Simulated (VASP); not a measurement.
# Co in VASP: single point with revPBE

Aim: the single point of Co with revPBE.

Program: VASP 6.6.1. These are calculated values, not measurements. Logs are shortened: lines on timing, memory, paths and dates and some standing lists are left out, and cuts for length are marked.

## Step 1: The cell of the first run

The typed cell holds 2 atoms: a = 3.916 Å, b = 3.916 Å, c = 3.450 Å, α = 102.65°, β = 102.65°, γ = 143.81°.

## Step 2: Single point, revPBE

File INCAR:

```
SYSTEM = Co
PREC = Accurate
ENCUT = 520
EDIFF = 1E-6
ISMEAR = -1
SIGMA = 0.1
LREAL = .FALSE.
LASPH = .TRUE.
NELM = 100
ALGO = Normal
ISIF = 2
LWAVE = .FALSE.
LCHARG = .TRUE.
GGA = RE
LVHAR = .TRUE.
NBANDS = 16
KPAR = 4
```

File KPOINTS:

```
regular mesh
0
G
  30 30 21
  0 0 0
```

File POSCAR:

```
Co
1.0
   -2.8144911835      2.4494098528      1.1884844436
    2.4494098528     -2.8144911835      1.1884844436
    2.0562848258      2.0562848258     -1.8571315694
Co
2
Direct
    0.9886644562      0.0113355438      1.0000000000
    0.7613355438      0.2386644562      0.5000000000
```

Potentials or basis: VASP PAW PBE potentials, release 64 (Co).

Launch:

```sh
> cat potpaw_PBE.64/Co/POTCAR > POTCAR
> mpirun -np 4 vasp_std > vasp.out
```

OUTCAR:

```text
SYSTEM = Co
   PREC = Accurate
   ENCUT = 520
   EDIFF = 1E-6
   ISMEAR = -1
   LREAL = .FALSE.
   LASPH = .TRUE.
   NELM = 100
   ISIF = 2
   GGA = RE

 ion  position               nearest neighbor table
   1  0.989  0.011  0.000-   2 2.37   2 2.37   2 2.42   2 2.42   2 2.42   2 2.42
   2  0.761  0.239  0.500-   1 2.37   1 2.37   1 2.42   1 2.42   1 2.42   1 2.42

  Warning from LATTYP: Got some problem with cell dimensions!
  Tried to take original basis but could not verify dimensions!
  LATTYP: Found a base centered monoclinic cell.
 ALAT       =     2.4323959067
 B/A-ratio  =     3.0604722760
 C/A-ratio  =     1.0062358508
 COS(beta)  =    -0.0001316021

  Lattice vectors:

 A1 = (   2.8144911835,  -2.4494098528,  -1.1884844436)
 A2 = (  -2.4494098528,   2.8144911835,  -1.1884844436)
 A3 = (   1.6912034951,   1.6912034951,   0.5198373178)

Analysis of symmetry for initial positions (statically):
=====================================================================
 Subroutine PRICEL returns:
 Original cell was already a primitive cell.

 Routine SETGRP: Setting up the symmetry group for a
 base centered monoclinic supercell.

 Subroutine GETGRP returns: Found  4 space group operations
 (whereof  2 operations were pure point group operations)
 out of a pool of  4 trial point group operations.

The static configuration has the point symmetry C_2 .
 The point group associated with its full space group is C_2h.

Analysis of symmetry for dynamics (positions and initial velocities):
=====================================================================
 Subroutine PRICEL returns:
 Original cell was already a primitive cell.

 Routine SETGRP: Setting up the symmetry group for a
 base centered monoclinic supercell.

 Subroutine GETGRP returns: Found  4 space group operations
 (whereof  2 operations were pure point group operations)
 out of a pool of  4 trial point group operations.

The dynamic configuration has the point symmetry C_2 .
 The point group associated with its full space group is C_2h.

 Subroutine INISYM returns: Found  4 space group operations
 (whereof  2 operations are pure point group operations),
 and found     1 'primitive' translations

----------------------------------------------------------------------------------------

                                     Primitive cell

  volume of cell :      22.1596

  direct lattice vectors                    reciprocal lattice vectors
    -2.814491183  2.449409853  1.188484444     0.125589974  0.315563151  0.488461072
     2.449409853 -2.814491183  1.188484444     0.315563151  0.125589974  0.488461072
     2.056284826  2.056284826 -1.857131569     0.282319053  0.282319053  0.086723403

  length of vectors
     3.915796793  3.915796793  3.450442325     0.594934586  0.594934586  0.408569510

  position of ions in fractional coordinates (direct lattice)
     0.988664456  0.011335544  1.000000000
     0.761335544  0.238664456  0.500000000

  ion indices of the primitive-cell ions
   primitive index   ion index
                 1           1
                 2           2

----------------------------------------------------------------------------------------

 KPOINTS: regular mesh

Automatic generation of k-mesh.
 Grid dimensions read from file:
 generate k-points for:   30   30   21

 Generating k-lattice:

  Cartesian coordinates                     Fractional coordinates (reciprocal lattice)
     0.004186332  0.010518772  0.016282036     0.033333333  0.000000000 -0.000000000
     0.010518772  0.004186332  0.016282036     0.000000000  0.033333333 -0.000000000
     0.013443764  0.013443764  0.004129686     0.000000000  0.000000000  0.047619048

  Length of vectors
     0.019831153  0.019831153  0.019455691

  Shift w.r.t. Gamma in fractional coordinates (k-lattice)
     0.000000000  0.000000000  0.000000000

 Subroutine IBZKPT returns following result:
 ===========================================

 Found   4891 irreducible k-points:

 Following reciprocal coordinates:
            Coordinates               Weight
  0.000000  0.000000  0.000000      1.000000
  0.033333  0.000000  0.000000      4.000000
  0.066667  0.000000 -0.000000      4.000000
  0.100000  0.000000 -0.000000      4.000000
  0.133333  0.000000  0.000000      4.000000
  0.166667  0.000000 -0.000000      4.000000
[... 16 lines left out ...]
  0.233333  0.033333  0.000000      4.000000
  0.266667  0.033333  0.000000      4.000000
 [... further k-points ...]
   k-points           NKPTS =   4891   k-points in BZ     NKDIM =   4891   number of bands    NBANDS=     16
   number of dos      NEDOS =    301   number of ions     NIONS =      2
   total plane-waves  NPLWV =  25200
   dimension x,y,z NGX =    30 NGY =   30 NGZ =   28
   dimension x,y,z NGXF=    60 NGYF=   60 NGZF=   56
   ions per type =               2
   NGX,Y,Z   is equivalent  to a cutoff of  12.74, 12.74, 13.49 a.u.
   NGXF,Y,Z  is equivalent  to a cutoff of  25.47, 25.47, 26.98 a.u.
 SYSTEM =  Co
   PREC   = accura    normal or accurate (medium, high low for compatibility)
   ISTART =      0    job   : 0-new  1-cont  2-samecut
   ICHARG =      2    charge: 1-file 2-atom 10-const
   ISPIN  =      1    spin polarized calculation?
   LNONCOLLINEAR =      F non collinear calculations
   LSORBIT =      F    spin-orbit coupling
   LASPH  =      T    aspherical Exc in radial PAW
   ENCUT  =  520.0 eV  38.22 Ry    6.18 a.u.   7.28  7.28  6.42*2*pi/ulx,y,z
   NELM   =    100;   NELMIN=  2; NELMDL= -5     # of ELM steps
   EDIFF  = 0.1E-05   stopping-criterion for ELM
   LREAL  =      F    real-space projection
   EDIFFG = 0.1E-04   stopping-criterion for IOM
   NSW    =      0    number of steps for IOM
   IBRION =     -1    ionic relax: 0-MD 1-quasi-New 2-CG
   NFREE  =      0    steps in history (QN), initial steepest desc. (CG)
   ISIF   =      2    stress and relaxation
   ISYM   =      2    0-nonsym 1-usesym 2-fastsym
   POTIM  = 0.5000    time-step for ionic-motion
   TEBEG  =    0.0;   TEEND  =   0.0 temperature during run
   PSTRESS=    0.0 pullay stress
   NELECT =      18.0000    total number of electrons
   NUPDOWN=      -1.0000    fix difference up-down
   EMIN   =  10.00;   EMAX   =-10.00  energy-range for DOS
   EFERMI =   0.00;   METHOD = LEGACY
   ISMEAR =    -1;   SIGMA  =   0.10  broadening in eV -4-tet -1-fermi 0-gaus
   EFERMI_NEDOS =   21; number of points for ismear=-14 and -15
   IALGO  =     38    algorithm
   IMIX   =      4    mixing-type and parameters
     AMIX     =   0.40;   BMIX     =  1.00
     AMIX_MAG =   1.60;   BMIX_MAG =  1.00
  volume/ion in A,a.u.               =      11.08        74.77
  Fermi-wavevector in a.u.,A,eV,Ry     =   1.527491  2.886539 31.745504  2.333229
  Thomas-Fermi vector in A             =   2.635380
   LORBIT       =      0    0 simple, 1 ext, 2 COOP (PROOUT), +10 PAW based schemes
   GGA     = RE    functional components
   LHFCALC =     F    Hartree Fock is set to
   AEXX    =    0.0000 exact exchange contribution
   IVDW    =     0    specifies the selected vdW correction
   LEPSILON=     F    determine dielectric tensor
   LRPA    =     F    only Hartree local field effects (RPA)
 non-spin polarized calculation
  energy-cutoff  :      520.00
  volume of cell :       22.16
 maximum number of plane-waves:       621
 NGX is ok and might be reduce to    30

 number of electron      18.0000003 magnetization

 Free energy of the ion-electron system (eV)
  ---------------------------------------------------
  ext. energy  EPLUGINS =         0.00000000
  ---------------------------------------------------
  free energy    TOTEN  =       -12.43467109 eV

  energy without entropy =      -12.27445676  energy(sigma->0) =      -12.35456392

 E-fermi :   9.9267     XC(G=0): -13.1662

 val. band max:        9.9265474585   @ k =   0.2667   0.2000   0.1905
 cond. band min:       9.9267993960   @ k =  -0.1000  -0.0000   0.3333
 fundamental gap:      0.0002519374
 Fermi energy:         9.9267299255

 k-point     1 :       0.0000    0.0000    0.0000
  band No.  band energies     occupation
      1       1.3022      2.00000
      2       5.4362      2.00000
      3       6.5254      2.00000
      4       7.4101      2.00000
      5       7.9577      2.00000
      6       8.7930      1.99998
[... 8 lines left out ...]
     15      30.0213      0.00000
     16      30.8576      0.00000

 k-point     2 :       0.0333    0.0000    0.0000
  band No.  band energies     occupation
      1       1.3666      2.00000
      2       5.4708      2.00000
      3       6.5434      2.00000
      4       7.4273      2.00000
      5       7.9566      2.00000
      6       8.7874      1.99998
[... 8 lines left out ...]
     15      29.4387      0.00000
     16      30.1495      0.00000

 k-point     3 :       0.0667    0.0000   -0.0000
  band No.  band energies     occupation
      1       1.5584      2.00000
      2       5.5721      2.00000
      3       6.5959      2.00000
      4       7.4783      2.00000
      5       7.9529      2.00000
      6       8.7307      1.99999
[... 8 lines left out ...]
     15      28.3176      0.00000
     16      29.1212      0.00000

 k-point     4 :       0.1000    0.0000   -0.0000
  band No.  band energies     occupation
      1       1.8731      2.00000
      2       5.7331      2.00000
      3       6.6775      2.00000
      4       7.5605      2.00000
      5       7.9478      2.00000
      6       8.4910      2.00000
[... 8 lines left out ...]
     15      27.0905      0.00000
     16      28.1647      0.00000

 k-point     5 :       0.1333    0.0000    0.0000
  band No.  band energies     occupation
      1       2.3023      2.00000
      2       5.9419      2.00000
      3       6.7769      2.00000
      4       7.6653      2.00000
      5       7.9447      2.00000
      6       8.1358      2.00000
[... 8 lines left out ...]
     15      25.9114      0.00000
     16      27.2869      0.00000

 k-point     6 :       0.1667    0.0000   -0.0000
  band No.  band energies     occupation
      1       2.8321      2.00000
      2       6.1798      2.00000
      3       6.8749      2.00000
      4       7.7472      2.00000
      5       7.7642      2.00000
      6       8.0087      2.00000
[... 8 lines left out ...]
     15      24.8406      0.00000
     16      26.4925      0.00000

 k-point     7 :       0.2000    0.0000   -0.0000
  band No.  band energies     occupation
      1       3.4401      2.00000
      2       6.4164      2.00000
      3       6.9453      2.00000
      4       7.4264      2.00000
      5       7.8215      2.00000
      6       8.1086      2.00000
[... 8 lines left out ...]
     15      23.9142      0.00000
     16      25.7846      0.00000

 k-point     8 :       0.2333    0.0000    0.0000
  band No.  band energies     occupation
      1       4.0895      2.00000
      2       6.5955      2.00000
      3       6.9493      2.00000
      4       7.1906      2.00000
      5       7.8644      2.00000
      6       8.2019      2.00000
[... 8 lines left out ...]
     15      23.1766      0.00000
     16      25.1644      0.00000

 k-point     9 :       0.2667    0.0000    0.0000
  band No.  band energies     occupation
      1       4.7216      2.00000
      2       6.6393      2.00000
      3       6.8221      2.00000
      4       7.1232      2.00000
      5       7.9414      2.00000
      6       8.2457      2.00000
[... 8 lines left out ...]
     15      22.8112      0.00000
     16      24.6468      0.00000
[... 172 lines left out ...]
 k-point    19 :       0.1000    0.0333    0.0000
  band No.  band energies     occupation
      1       2.2655      2.00000
      2       5.9367      2.00000
      3       6.7918      2.00000
      4       7.6517      2.00000
      5       7.9434      2.00000
      6       8.1662      2.00000
[... 8 lines left out ...]
     15      26.2240      0.00000
     16      26.9200      0.00000

 k-point    20 :       0.1333    0.0333    0.0000
  band No.  band energies     occupation
      1       2.7854      2.00000
      2       6.1718      2.00000
      3       6.8856      2.00000
      4       7.7644      2.00000
      5       7.7860      2.00000
      6       7.9844      2.00000
[... 8 lines left out ...]
     15      25.1115      0.00000
     16      26.1341      0.00000

 k-point    21 :       0.1667    0.0333    0.0000
  band No.  band energies     occupation
      1       3.3859      2.00000
      2       6.4065      2.00000
      3       6.9467      2.00000
      4       7.4522      2.00000
      5       7.8520      2.00000
      6       8.0676      2.00000
[... 8 lines left out ...]
     15      24.1279      0.00000
     16      25.4393      0.00000

 k-point    22 :       0.2000    0.0333   -0.0000
  band No.  band energies     occupation
      1       4.0315      2.00000
      2       6.5829      2.00000
      3       6.9604      2.00000
      4       7.1870      2.00000
      5       7.9105      2.00000
      6       8.1557      2.00000
[... 8 lines left out ...]
     15      23.2989      0.00000
     16      24.8391      0.00000

 k-point    23 :       0.2333    0.0333    0.0000
  band No.  band energies     occupation
      1       4.6650      2.00000
      2       6.6163      2.00000
      3       6.8583      2.00000
      4       7.0984      2.00000
      5       7.9753      2.00000
      6       8.2034      2.00000
[... 8 lines left out ...]
     15      22.6953      0.00000
     16      24.3434      0.00000

 k-point    24 :       0.2667    0.0333    0.0000
  band No.  band energies     occupation
      1       5.2046      2.00000
      2       6.5174      2.00000
      3       6.7026      2.00000
      4       7.0781      2.00000
      5       8.1046      2.00000
      6       8.2433      2.00000
[... 8 lines left out ...]
     15      22.6541      0.00000
     16      24.0146      0.00000

 [... further k-points ...]

------------------------ aborting loop because EDIFF is reached ----------------------------------------

  FORCE on cell =-STRESS in cart. coord.  units (eV):
  Direction    XX          YY          ZZ          XY          YZ          ZX
  --------------------------------------------------------------------------------------
  -------------------------------------------------------------------------------------
  Total       -0.0725271     -0.0725271     -0.1032210      0.0065822      0.0055900      0.0055901
  in kB       -5.2438471     -5.2438471     -7.4630718      0.4759051      0.4041705      0.4041736
  external PRESSURE =      -5.9835887 kB  Pullay stress =       0.0000000 kB

 VOLUME and BASIS-vectors are now :
 -----------------------------------------------------------------------------
  energy-cutoff  :      520.00
  volume of cell :       22.16
      direct lattice vectors                 reciprocal lattice vectors
    -2.814491183  2.449409853  1.188484444     0.125589974  0.315563151  0.488461072
     2.449409853 -2.814491183  1.188484444     0.315563151  0.125589974  0.488461072
     2.056284826  2.056284826 -1.857131569     0.282319053  0.282319053  0.086723403

 POSITION                                       TOTAL-FORCE (eV/Angst)
 -----------------------------------------------------------------------------------
     -2.75482      2.38974      1.18848        -0.004607      0.004607      0.000000
     -0.53004      2.22125      0.25992         0.004607     -0.004607     -0.000000
 -----------------------------------------------------------------------------------
    total drift:                               -0.000000      0.000000     -0.000000

  FREE ENERGIE OF THE ION-ELECTRON SYSTEM (eV)
  ---------------------------------------------------
  free  energy   TOTEN  =       -12.4346710852 eV

  energy  without entropy=      -12.2744567572  energy(sigma->0) =      -12.35456392
```

Wall time 11 min (4 MPI ranks of Intel Xeon Platinum 8259CL at 2.50GHz (Skylake/Cascade Lake), shared host); peak memory 1.4 GiB.

Results:

| Property | Result |
| --- | --- |
| Free energy | -12.4347 eV |
| Pressure | -0.6 GPa |
| Largest force | 0.007 eV/Å |
| Band gap on the k mesh | zero (bands 9 and 10 overlap by 1.24 eV) |

Forces in eV/Å, atoms in the order of the input:
```
Co  -0.005  0.005  0.000
Co   0.005 -0.005  0.000
```

Stress tensor (GPa, compression positive):
```
-0.52  0.05  0.04
 0.05 -0.52  0.04
 0.04  0.04 -0.75
```

Levels at points of the mesh, in eV from the Fermi level:
```csv
k point,band 7,band 8,band 9,band 10,band 11,band 12
"(0.00, 0.00, 0.00)",-0.97,-0.41,-0.15,0.18,0.66,1.87
"(0.50, 0.00, 0.00)",-0.01,-0.01,0.71,0.71,5.04,5.05
"(0.50, 0.50, 0.00)",-0.82,-0.78,-0.77,-0.32,0.35,0.46
```

Caveat: the PAW data sets were made with another functional, which shifts forces and pressure a little; the run has no spin polarisation. Spin polarisation is off, so any magnetic state and its effect on volume and gap are missing.
